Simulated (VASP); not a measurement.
# Cd3N2 (P-6m2) in VASP: relaxation of cell and atoms with PBE

Aim: the relaxation of cell and atoms of Cd3N2 with PBE.

Everything below comes from runs of VASP 6.6.1. Logs are shortened: lines on timing, memory, paths and dates and some standing lists are left out, and cuts for length are marked.

## Step 1: The cell of the first run

It takes space group P-6m2 (No. 187, hexagonal). The conventional cell has a = 4.284 Å, b = 4.284 Å, c = 5.314 Å, α = 90.00°, β = 90.00°, γ = 120.00°. Within 3.4 Å of Cd (site symmetry 3m) lie 5 Cd at 2.57 to 2.83 Å and 6 N at 2.79 to 2.83 Å. Cd (site symmetry -6m2) has 5 N at 2.47 to 2.66 Å and 6 Cd at 2.83 Å within 3.3 Å. N (site symmetry -6m2) has 8 Cd at 2.66 to 2.79 Å and 6 N at 3.63 Å within 3.7 Å. N (site symmetry -6m2) has 9 Cd at 2.47 to 2.83 Å within 3.3 Å.

The cell was generated, and may not be a known phase.

## Step 2: Relaxation of cell and atoms, PBE

Contents of INCAR:

```
PREC = Accurate
ENCUT = 600
EDIFF = 1E-7
ISMEAR = 0
SIGMA = 0.15
LREAL = F
LASPH = T
NELM = 120
ALGO = Normal
ISIF = 3
LWAVE = F
LCHARG = F
GGA = PE
IBRION = 2
NSW = 36
EDIFFG = -0.08
GGA_COMPAT = F
NELMIN = 4
```

Contents of KPOINTS:

```
regular mesh
0
Gamma
  3 3 2
```

Contents of POSCAR:

```
Cd3N2
1.0
    4.2842134100      0.0000000000      0.0000000000
   -2.1421067000      3.7102376500      0.0000000000
    0.0000000000      0.0000000000      5.3138991400
Cd N
3 2
Direct
    0.6666666700      0.3333333300      0.2422697800
    0.6666666700      0.3333333300      0.7577302200
    0.0000000000      0.0000000000      0.5000000000
    0.0000000000      0.0000000000      0.0000000000
    0.3333333300      0.6666666700      0.5000000000
```

Potentials or basis: VASP PAW PBE potentials, release 64 (Cd, N).

Run with:

```
> cat potpaw_PBE.64/Cd/POTCAR potpaw_PBE.64/N/POTCAR > POTCAR
> mpirun -np 1 vasp_std > vasp.out
```

OUTCAR:

```text
PREC = Accurate
   ENCUT = 600
   EDIFF = 1E-7
   ISMEAR = 0
   LREAL = F
   LASPH = T
   NELM = 120
   ISIF = 3
   GGA = PE
   IBRION = 2
   NSW = 36
   EDIFFG = -0.08
   NELMIN = 4

 ion  position               nearest neighbor table
   1  0.667  0.333  0.242-   2 2.57   2 2.74   3 2.83   3 2.83   3 2.83
   2  0.667  0.333  0.758-   1 2.57   1 2.74   3 2.83   3 2.83   3 2.83
   3  0.000  0.000  0.500-   5 2.47   5 2.47   5 2.47   4 2.66   4 2.66   1 2.83   2 2.83   2 2.83
                             1 2.83   2 2.83   1 2.83
   4  0.000  0.000  0.000-   3 2.66   3 2.66
   5  0.333  0.667  0.500-   3 2.47   3 2.47   3 2.47

  LATTYP: Found a hexagonal cell.
 ALAT       =     4.2842134100
 C/A-ratio  =     1.2403441732

  Lattice vectors:

 A1 = (   4.2842134100,   0.0000000000,   0.0000000000)
 A2 = (  -2.1421067000,   3.7102376500,   0.0000000000)
 A3 = (   0.0000000000,   0.0000000000,   5.3138991400)

Analysis of symmetry for initial positions (statically):
=====================================================================
 Subroutine PRICEL returns:
 Original cell was already a primitive cell.

 Routine SETGRP: Setting up the symmetry group for a
 hexagonal supercell.

 Subroutine GETGRP returns: Found 12 space group operations
 (whereof 12 operations were pure point group operations)
 out of a pool of 24 trial point group operations.

The static configuration has the point symmetry D_3h.

Analysis of symmetry for dynamics (positions and initial velocities):
=====================================================================
 Subroutine PRICEL returns:
 Original cell was already a primitive cell.

 Routine SETGRP: Setting up the symmetry group for a
 hexagonal supercell.

 Subroutine GETGRP returns: Found 12 space group operations
 (whereof 12 operations were pure point group operations)
 out of a pool of 24 trial point group operations.

The dynamic configuration has the point symmetry D_3h.

 Subroutine INISYM returns: Found 12 space group operations
 (whereof 12 operations are pure point group operations),
 and found     1 'primitive' translations

----------------------------------------------------------------------------------------

                                     Primitive cell

  volume of cell :      84.4668

  direct lattice vectors                    reciprocal lattice vectors
     4.284213410  0.000000000  0.000000000     0.233415076  0.134762257  0.000000000
    -2.142106700  3.710237650  0.000000000     0.000000000  0.269524514  0.000000000
     0.000000000  0.000000000  5.313899140     0.000000000  0.000000000  0.188185732

  length of vectors
     4.284213410  4.284213409  5.313899140     0.269524514  0.269524514  0.188185732

  position of ions in fractional coordinates (direct lattice)
     0.666666670  0.333333330  0.242269780
     0.666666670  0.333333330  0.757730220
     0.000000000  0.000000000  0.500000000
     0.000000000  0.000000000  0.000000000
     0.333333330  0.666666670  0.500000000

  ion indices of the primitive-cell ions
   primitive index   ion index
                 1           1
                 2           2
                 3           3
                 4           4
                 5           5

----------------------------------------------------------------------------------------

 KPOINTS: regular mesh

Automatic generation of k-mesh.
 Grid dimensions read from file:
 generate k-points for:    3    3    2

 Generating k-lattice:

  Cartesian coordinates                     Fractional coordinates (reciprocal lattice)
     0.077805025  0.044920752  0.000000000     0.333333333  0.000000000  0.000000000
     0.000000000  0.089841505  0.000000000     0.000000000  0.333333333  0.000000000
     0.000000000  0.000000000  0.094092866     0.000000000  0.000000000  0.500000000

  Length of vectors
     0.089841505  0.089841505  0.094092866

  Shift w.r.t. Gamma in fractional coordinates (k-lattice)
     0.000000000  0.000000000  0.000000000

 Subroutine IBZKPT returns following result:
 ===========================================

 Found      6 irreducible k-points:

 Following reciprocal coordinates:
            Coordinates               Weight
  0.000000  0.000000  0.000000      1.000000
  0.333333 -0.000000  0.000000      6.000000
  0.333333  0.333333  0.000000      2.000000
  0.000000  0.000000  0.500000      1.000000
  0.333333 -0.000000  0.500000      6.000000
  0.333333  0.333333  0.500000      2.000000
   k-points           NKPTS =      6   k-points in BZ     NKDIM =      6   number of bands    NBANDS=     27
   number of dos      NEDOS =    301   number of ions     NIONS =      5
   total plane-waves  NPLWV =  54432
   dimension x,y,z NGX =    36 NGY =   36 NGZ =   42
   dimension x,y,z NGXF=    72 NGYF=   72 NGZF=   84
   ions per type =               3   2
   NGX,Y,Z   is equivalent  to a cutoff of  13.97, 13.97, 13.14 a.u.
   NGXF,Y,Z  is equivalent  to a cutoff of  27.94, 27.94, 26.28 a.u.
 SYSTEM =  unknown system
   PREC   = accura    normal or accurate (medium, high low for compatibility)
   ISTART =      0    job   : 0-new  1-cont  2-samecut
   ICHARG =      2    charge: 1-file 2-atom 10-const
   ISPIN  =      1    spin polarized calculation?
   LNONCOLLINEAR =      F non collinear calculations
   LSORBIT =      F    spin-orbit coupling
   LASPH  =      T    aspherical Exc in radial PAW
   ENCUT  =  600.0 eV  44.10 Ry    6.64 a.u.   8.56  8.56 10.61*2*pi/ulx,y,z
   NELM   =    120;   NELMIN=  4; NELMDL= -5     # of ELM steps
   EDIFF  = 0.1E-06   stopping-criterion for ELM
   LREAL  =      F    real-space projection
   EDIFFG = -.8E-01   stopping-criterion for IOM
   NSW    =     36    number of steps for IOM
   IBRION =      2    ionic relax: 0-MD 1-quasi-New 2-CG
   NFREE  =      1    steps in history (QN), initial steepest desc. (CG)
   ISIF   =      3    stress and relaxation
   ISYM   =      2    0-nonsym 1-usesym 2-fastsym
   POTIM  = 0.5000    time-step for ionic-motion
   TEBEG  =    0.0;   TEEND  =   0.0 temperature during run
   PSTRESS=    0.0 pullay stress
   NELECT =      46.0000    total number of electrons
   NUPDOWN=      -1.0000    fix difference up-down
   EMIN   =  10.00;   EMAX   =-10.00  energy-range for DOS
   EFERMI =   0.00;   METHOD = LEGACY
   ISMEAR =     0;   SIGMA  =   0.15  broadening in eV -4-tet -1-fermi 0-gaus
   EFERMI_NEDOS =   21; number of points for ismear=-14 and -15
   IALGO  =     38    algorithm
   IMIX   =      4    mixing-type and parameters
     AMIX     =   0.40;   BMIX     =  1.00
     AMIX_MAG =   1.60;   BMIX_MAG =  1.00
  volume/ion in A,a.u.               =      16.89       114.00
  Fermi-wavevector in a.u.,A,eV,Ry     =   1.336899  2.526374 24.317693  1.787300
  Thomas-Fermi vector in A             =   2.465490
   LORBIT       =      0    0 simple, 1 ext, 2 COOP (PROOUT), +10 PAW based schemes
   GGA     = PE    functional components
   LHFCALC =     F    Hartree Fock is set to
   AEXX    =    0.0000 exact exchange contribution
   IVDW    =     0    specifies the selected vdW correction
   LEPSILON=     F    determine dielectric tensor
   LRPA    =     F    only Hartree local field effects (RPA)
 conjugate gradient relaxation of ions
 non-spin polarized calculation
 Gauss-broadening in eV      SIGMA  =   0.15
  energy-cutoff  :      600.00
  volume of cell :       84.47
 maximum number of plane-waves:      2838
 NGX is ok and might be reduce to    36
   NGX = 17   NGY = 17   NGZ = 21

--------------------------------------- Ionic step        1  -------------------------------------------

 number of electron      45.9999990 magnetization

 Free energy of the ion-electron system (eV)
  ---------------------------------------------------
  ext. energy  EPLUGINS =         0.00000000
  ---------------------------------------------------
  free energy    TOTEN  =       -12.58379828 eV

  energy without entropy =      -12.56729323  energy(sigma->0) =      -12.57554575

------------------------ aborting loop because EDIFF is reached ----------------------------------------

  FORCE on cell =-STRESS in cart. coord.  units (eV):
  Direction    XX          YY          ZZ          XY          YZ          ZX
  --------------------------------------------------------------------------------------
  -------------------------------------------------------------------------------------
  Total       -3.5623215     -3.5623215      3.4979702     -0.0000000      0.0000000      0.0000000
  in kB      -67.5705678    -67.5705678     66.3499442     -0.0000001      0.0000000      0.0000000
  external PRESSURE =     -22.9303971 kB  Pullay stress =       0.0000000 kB
[... 98 lines left out ...]
  FREE ENERGIE OF THE ION-ELECTRON SYSTEM (eV)
  ---------------------------------------------------
  free  energy   TOTEN  =       -13.3930302176 eV

  energy  without entropy=      -13.3768454384  energy(sigma->0) =      -13.38493783

[... ionic steps 4 to 10 ...]

--------------------------------------- Ionic step       11  -------------------------------------------

 number of electron      46.0000001 magnetization

------------------------ aborting loop because EDIFF is reached ----------------------------------------

  FORCE on cell =-STRESS in cart. coord.  units (eV):
  Direction    XX          YY          ZZ          XY          YZ          ZX
  --------------------------------------------------------------------------------------
  -------------------------------------------------------------------------------------
  Total        0.0278818      0.0278818     -0.1090425      0.0000000      0.0000000     -0.0000000
  in kB        0.5412799      0.5412799     -2.1168809      0.0000000      0.0000000     -0.0000000
  external PRESSURE =      -0.3447737 kB  Pullay stress =       0.0000000 kB
[... 63 lines left out ...]
  energy  without entropy=      -14.0504087280  energy(sigma->0) =      -14.05945755

--------------------------------------- Ionic step       13  -------------------------------------------

 number of electron      46.0000004 magnetization

 Free energy of the ion-electron system (eV)
  ---------------------------------------------------
  ext. energy  EPLUGINS =         0.00000000
  ---------------------------------------------------
  free energy    TOTEN  =       -14.06922897 eV

  energy without entropy =      -14.05112444  energy(sigma->0) =      -14.06017670

 E-fermi :   2.3892     XC(G=0): -10.9024

 val. band max:        2.3163873922   @ k =   0.0000   0.0000   0.0000
 cond. band min:       2.7226721726   @ k =   0.0000   0.0000   0.5000
 fundamental gap:      0.4062847803
 Fermi energy:         2.3892307473

 k-point     1 :       0.0000    0.0000    0.0000
  band No.  band energies     occupation
      1     -11.8519      2.00000
      2     -10.5035      2.00000
      3      -6.7935      2.00000
      4      -6.7725      2.00000
      5      -6.7725      2.00000
      6      -6.2568      2.00000
[... 201 lines left out ...]
  FREE ENERGIE OF THE ION-ELECTRON SYSTEM (eV)
  ---------------------------------------------------
  free  energy   TOTEN  =       -14.0692289664 eV

  energy  without entropy=      -14.0511244360  energy(sigma->0) =      -14.06017670

 reached required accuracy - stopping structural energy minimisation
```

It took 6.2 min on 1 thread of Intel Xeon 8481C, shared host; peak memory 0.24 GiB.

What came out:

- Free energy: -14.0692 eV
- Relaxed volume: 16.50 Å³/atom
- Relaxed cell: a = 3.714 Å, b = 3.714 Å, c = 6.908 Å, α = 90.00°, β = 90.00°, γ = 120.00°
- Space group after relaxing (to 0.1 Å): P-6m2 (No. 187)
- Energy gained by relaxing: 297.1 meV/atom
- Ionic steps: 13
- Pressure after relaxing: 0.1 GPa
- Largest force after relaxing: 0.040 eV/Å
- Band gap on the k mesh: zero (filled and empty bands touch)

Forces on the atoms (eV/Å):
```
Cd   0.000  0.000 -0.040
Cd   0.000  0.000  0.040
Cd   0.000  0.000  0.000
N    0.000  0.000  0.000
N    0.000  0.000  0.000
```

The path:
| step | energy change (eV) | largest force (eV/Å) | pressure (GPa) | volume (Å³) |
| --- | --- | --- | --- | --- |
| 1 | 0.0000 | 0.8906 | -2.29 | 84.47 |
| 2 | -0.3821 | 0.7349 | -0.39 | 81.42 |
| 3 | -0.8092 | 0.7155 | 14.75 | 71.87 |
| 4 | -0.9501 | 0.6476 | 13.62 | 72.55 |
| 5 | -1.2004 | 0.4145 | 11.61 | 74.34 |
| 6 | -0.9111 | 0.0098 | 12.93 | 76.95 |
| 7 | -1.2230 | 0.1110 | 11.38 | 75.31 |
| 8 | -1.3913 | 0.1379 | 6.31 | 78.07 |
| 9 | -1.4567 | 0.1770 | -2.93 | 85.17 |
| 10 | -1.4837 | 0.1661 | -0.32 | 82.77 |
| 11 | -1.4840 | 0.1649 | -0.03 | 82.53 |
| 12 | -1.4847 | 0.1196 | 0.00 | 82.52 |
| 13 | -1.4854 | 0.0395 | 0.07 | 82.50 |

Final structure:
```cif
data_structure
_symmetry_space_group_name_H-M 'P 1'
_symmetry_Int_Tables_number 1
_cell_length_a 3.7137
_cell_length_b 3.7137
_cell_length_c 6.9078
_cell_angle_alpha 90.000
_cell_angle_beta 90.000
_cell_angle_gamma 120.000
_cell_volume 82.50
loop_
_atom_site_label
_atom_site_type_symbol
_atom_site_fract_x
_atom_site_fract_y
_atom_site_fract_z
_atom_site_occupancy
Cd1 Cd 0.66667 0.33333 0.19007 1
Cd2 Cd 0.66667 0.33333 0.80993 1
Cd3 Cd 0.00000 0.00000 0.50000 1
N1 N 0.00000 0.00000 0.00000 1
N2 N 0.33333 0.66667 0.50000 1
```

Caveat: the k points lie up to 0.65 Å⁻¹ apart in the final cell; semilocal functionals underestimate gaps, and a narrow one can read as zero; a cell axis changed by over 15 % at a fixed basis, so the end point is rough; the relaxation stopped at a loose force limit of 0.08 eV/Å, so its end isn't a converged minimum.

The gap in the log of VASP goes by the Fermi energy; the results here count the filled bands.